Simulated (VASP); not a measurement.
# TeWS in VASP: a series of runs

The runs below take TeWS through single point, with PBE.

All numbers are computed with VASP 6.6.1; they aren't measurements. Logs are shortened: lines on timing, memory, paths and dates and some standing lists are left out, and cuts for length are marked.

**1. The cell of the first run**

The cell holds a slab with vacuum, 3 atoms: a = 3.345 Å, b = 3.345 Å, c = 30.748 Å, α = 90.00°, β = 90.00°, γ = 120.00°.

**2. Single point, PBE**

Input file INCAR:

```
ALGO = Normal
DIPOL = 0.5 0.5 0.293
EDIFF = 1E-6
ENCUT = 400
GGA = PE
GGA_COMPAT = False
IDIPOL = 3
ISIF = 2
ISMEAR = 0
LASPH = True
LCHARG = False
LDIPOL = True
LREAL = False
LWAVE = False
NBANDS = 20
NELM = 120
NELMDL = -8
PREC = Accurate
SIGMA = 0.01
```

Input file KPOINTS:

```
k-points
0
Gamma
  9 9 1
```

Input file POSCAR:

```
TeWS
1.0
    3.3448306309      0.0000000000      0.0000000000
   -1.6724153155      2.8967082977      0.0000000000
    0.0000000000      0.0000000000     30.7478601040
W S Te
1 1 1
Direct
    0.0000000000      0.0000000000      0.2984740214
    0.3333333333      0.6666666667      0.3453154305
    0.6666666667      0.3333333333      0.2343204364
```

Potentials or basis: VASP PAW PBE potentials, release 64 (W_sv, S, Te).

The run is started by

```bash
$ cat potpaw_PBE.64/W_sv/POTCAR potpaw_PBE.64/S/POTCAR potpaw_PBE.64/Te/POTCAR > POTCAR
$ mpirun -np 1 vasp_std > vasp.out
```

OUTCAR:

```text
EDIFF = 1E-6
   ENCUT = 400
   GGA = PE
   ISIF = 2
   ISMEAR = 0
   LASPH = True
   LREAL = False
   NELM = 120
   NELMDL = -8
   PREC = Accurate

 ion  position               nearest neighbor table
   1  0.000  0.000  0.298-   2 2.41   2 2.41   2 2.41   3 2.76   3 2.76   3 2.76
   2  0.333  0.667  0.345-   1 2.41   1 2.41   1 2.41
   3  0.667  0.333  0.234-   1 2.76   1 2.76   1 2.76

  LATTYP: Found a hexagonal cell.
 ALAT       =     3.3448306309
 C/A-ratio  =     9.1926508386

  Lattice vectors:

 A1 = (   3.3448306309,   0.0000000000,   0.0000000000)
 A2 = (  -1.6724153155,   2.8967082977,   0.0000000000)
 A3 = (   0.0000000000,   0.0000000000,  30.7478601040)

Analysis of symmetry for initial positions (statically):
=====================================================================
 Subroutine PRICEL returns:
 Original cell was already a primitive cell.

 Routine SETGRP: Setting up the symmetry group for a
 hexagonal supercell.

 Subroutine GETGRP returns: Found  6 space group operations
 (whereof  6 operations were pure point group operations)
 out of a pool of 24 trial point group operations.

The static configuration has the point symmetry C_3v.

Analysis of symmetry for dynamics (positions and initial velocities):
=====================================================================
 Subroutine PRICEL returns:
 Original cell was already a primitive cell.

 Routine SETGRP: Setting up the symmetry group for a
 hexagonal supercell.

 Subroutine GETGRP returns: Found  6 space group operations
 (whereof  6 operations were pure point group operations)
 out of a pool of 24 trial point group operations.

The dynamic configuration has the point symmetry C_3v.

 Subroutine INISYM returns: Found  6 space group operations
 (whereof  6 operations are pure point group operations),
 and found     1 'primitive' translations

----------------------------------------------------------------------------------------

                                     Primitive cell

  volume of cell :     297.9160

  direct lattice vectors                    reciprocal lattice vectors
     3.344830631  0.000000000  0.000000000     0.298968800  0.172609717  0.000000000
    -1.672415316  2.896708298  0.000000000     0.000000000  0.345219434  0.000000000
     0.000000000  0.000000000 30.747860104     0.000000000  0.000000000  0.032522588

  length of vectors
     3.344830631  3.344830631 30.747860104     0.345219434  0.345219434  0.032522588
[... 74 lines left out ...]
   IBRION =     -1    ionic relax: 0-MD 1-quasi-New 2-CG
   NFREE  =      0    steps in history (QN), initial steepest desc. (CG)
   ISIF   =      2    stress and relaxation
   ISYM   =      2    0-nonsym 1-usesym 2-fastsym
   POTIM  = 0.5000    time-step for ionic-motion
   TEBEG  =    0.0;   TEEND  =   0.0 temperature during run
   PSTRESS=    0.0 pullay stress
   NELECT =      26.0000    total number of electrons
   NUPDOWN=      -1.0000    fix difference up-down
   EMIN   =  10.00;   EMAX   =-10.00  energy-range for DOS
   EFERMI =   0.00;   METHOD = LEGACY
   ISMEAR =     0;   SIGMA  =   0.01  broadening in eV -4-tet -1-fermi 0-gaus
   EFERMI_NEDOS =   21; number of points for ismear=-14 and -15
   IALGO  =     38    algorithm
   IMIX   =      4    mixing-type and parameters
     AMIX     =   0.40;   BMIX     =  1.00
     AMIX_MAG =   1.60;   BMIX_MAG =  1.00
  volume/ion in A,a.u.               =      99.31       670.15
  Fermi-wavevector in a.u.,A,eV,Ry     =   0.726164  1.372251  7.174544  0.527314
  Thomas-Fermi vector in A             =   1.817068
   LORBIT       =      0    0 simple, 1 ext, 2 COOP (PROOUT), +10 PAW based schemes
   GGA     = PE    functional components
   LHFCALC =     F    Hartree Fock is set to
   AEXX    =    0.0000 exact exchange contribution
   IVDW    =     0    specifies the selected vdW correction
   LEPSILON=     F    determine dielectric tensor
   LRPA    =     F    only Hartree local field effects (RPA)
 non-spin polarized calculation
 Gauss-broadening in eV      SIGMA  =   0.01
  energy-cutoff  :      400.00
  volume of cell :      297.92
 maximum number of plane-waves:      5537
 NGX is ok and might be reduce to    24
   NGX = 11   NGY = 11   NGZ =101

 number of electron      25.9999996 magnetization

 dipolmoment           0.000000      0.000000      0.061586 electrons x Angstroem

 Free energy of the ion-electron system (eV)
  ---------------------------------------------------
  ext. energy  EPLUGINS =         0.00000000
  ---------------------------------------------------
  free energy    TOTEN  =       -20.78255517 eV

  energy without entropy =      -20.78255517  energy(sigma->0) =      -20.78255517

 E-fermi :  -1.5107     XC(G=0):  -2.6785

 val. band max:       -1.6617834529   @ k =   0.3333   0.3333   0.0000
 cond. band min:      -1.3794384640   @ k =   0.2222   0.2222   0.0000
 fundamental gap:      0.2823449889
 Fermi energy:        -1.5106758800

 k-point     1 :       0.0000    0.0000    0.0000
  band No.  band energies     occupation
      1     -76.3673      2.00000
      2     -40.5418      2.00000
      3     -40.5385      2.00000
      4     -40.5385      2.00000
      5     -16.4535      2.00000
      6     -15.1487      2.00000
[... 265 lines left out ...]
     19       5.1457      0.00000
     20       5.3390      0.00000

------------------------ aborting loop because EDIFF is reached ----------------------------------------

 vacuum level on the upper side and lower side of the slab       (xc-potential included)         0.556        -0.572

  FORCE on cell =-STRESS in cart. coord.  units (eV):
  Direction    XX          YY          ZZ          XY          YZ          ZX
  --------------------------------------------------------------------------------------
  -------------------------------------------------------------------------------------
  Total        0.3403670      0.3403670      1.1286100     -0.0000000      0.0000000     -0.0000000
  in kB        1.8304770      1.8304770      6.0696085     -0.0000000      0.0000000     -0.0000000
  external PRESSURE =       3.2435209 kB  Pullay stress =       0.0000000 kB

 VOLUME and BASIS-vectors are now :
 -----------------------------------------------------------------------------
  energy-cutoff  :      400.00
  volume of cell :      297.92
      direct lattice vectors                 reciprocal lattice vectors
     3.344830631  0.000000000  0.000000000     0.298968800  0.172609717  0.000000000
    -1.672415316  2.896708298  0.000000000     0.000000000  0.345219434  0.000000000
     0.000000000  0.000000000 30.747860104     0.000000000  0.000000000  0.032522588

 POSITION                                       TOTAL-FORCE (eV/Angst)
 -----------------------------------------------------------------------------------
      0.00000      0.00000      9.17744        -0.000000      0.000000      0.035621
     -0.00000      1.93114     10.61771         0.000000     -0.000000      0.316185
      1.67242      0.96557      7.20485        -0.000000     -0.000000     -0.351805
 -----------------------------------------------------------------------------------
    total drift:                               -0.000000     -0.000000     -0.000550

  FREE ENERGIE OF THE ION-ELECTRON SYSTEM (eV)
  ---------------------------------------------------
  free  energy   TOTEN  =       -20.7825551732 eV

  energy  without entropy=      -20.7825551732  energy(sigma->0) =      -20.78255517

 vacuum level on the upper side and lower side of the slab         3.282         2.131
```

stdout:

```text
POSCAR found type information on POSCAR W S Te
 POSCAR found :  3 types and       3 ions
 scaLAPACK will be used
 LDA part: xc-table for (Slater+PW92), standard interpolation
 POSCAR, INCAR and KPOINTS ok, starting setup
 FFT: planning ... GRIDC
 FFT: planning ... GRID_SOFT
 FFT: planning ... GRID
 WAVECAR not read
 entering main loop
```

Run time: 2.4 min. Hardware: 1 thread of Intel Xeon (Emerald Rapids), shared host; peak memory 0.35 GiB.

Results:

```yaml
Free_energy: -20.7826 eV
Largest_force: 0.352 eV/Å
Band_gap_on_the_k_mesh: 0.28 eV (least direct gap 0.57 eV)
```

Forces on the atoms (eV/Å):
```
W    0.000  0.000  0.036
S    0.000  0.000  0.316
Te   0.000  0.000 -0.352
```

Caveat: spin-orbit coupling is left out, which moves the levels of the heavy elements.

**3. Single point, PBE**

Input file INCAR:

```
SYSTEM = TeWS
PREC = Accurate ; ENCUT = 400
EDIFF = 1E-6 ; ISMEAR = 0
SIGMA = 0.01 ; LREAL = .FALSE.
LASPH = .TRUE. ; NELM = 120
ALGO = Normal ; ISIF = 2
LWAVE = .FALSE. ; LCHARG = .TRUE.
LDIPOL = .TRUE. ; IDIPOL = 3
DIPOL = 0.5 0.5 0.293 ; GGA = PE
LELF = .TRUE. ; LVHAR = .TRUE.
LVACPOTAV = .TRUE. ; NBANDS = 20
GGA_COMPAT = .FALSE. ; NELMDL = -8
```

Input file KPOINTS:

```
Automatic mesh
0
G
  9 9 1
  0 0 0
```

POSCAR is that of step 2.

Potentials or basis: VASP PAW PBE potentials, release 64 (W_sv, S, Te).

The run is started by

```bash
$ cat potpaw_PBE.64/W_sv/POTCAR potpaw_PBE.64/S/POTCAR potpaw_PBE.64/Te/POTCAR > POTCAR
$ mpirun -np 1 vasp_std > vasp.out
```

Run time: 1.8 min. Hardware: 1 thread of Intel Xeon 8481C, shared host; peak memory 0.35 GiB.

The run converged. Its results:

| Item | Value |
| --- | --- |
| Free energy | -20.7826 eV |
| Largest force | 0.352 eV/Å |
| Band gap on the k mesh | 0.28 eV (least direct gap 0.57 eV) |

Forces in eV/Å, atoms in the order of the input:
```
W    0.000  0.000  0.036
S    0.000  0.000  0.316
Te   0.000  0.000 -0.352
```

Levels at points of the mesh, in eV from the valence-band top:
| k point | band 11 | band 12 | band 13 | band 14 | band 15 | band 16 |
| --- | --- | --- | --- | --- | --- | --- |
| (0.00, 0.00, 0.00) | -0.72 | -0.72 | -0.52 | 0.84 | 0.84 | 2.98 |

Caveat: spin-orbit coupling is left out, which moves the levels of the heavy elements.
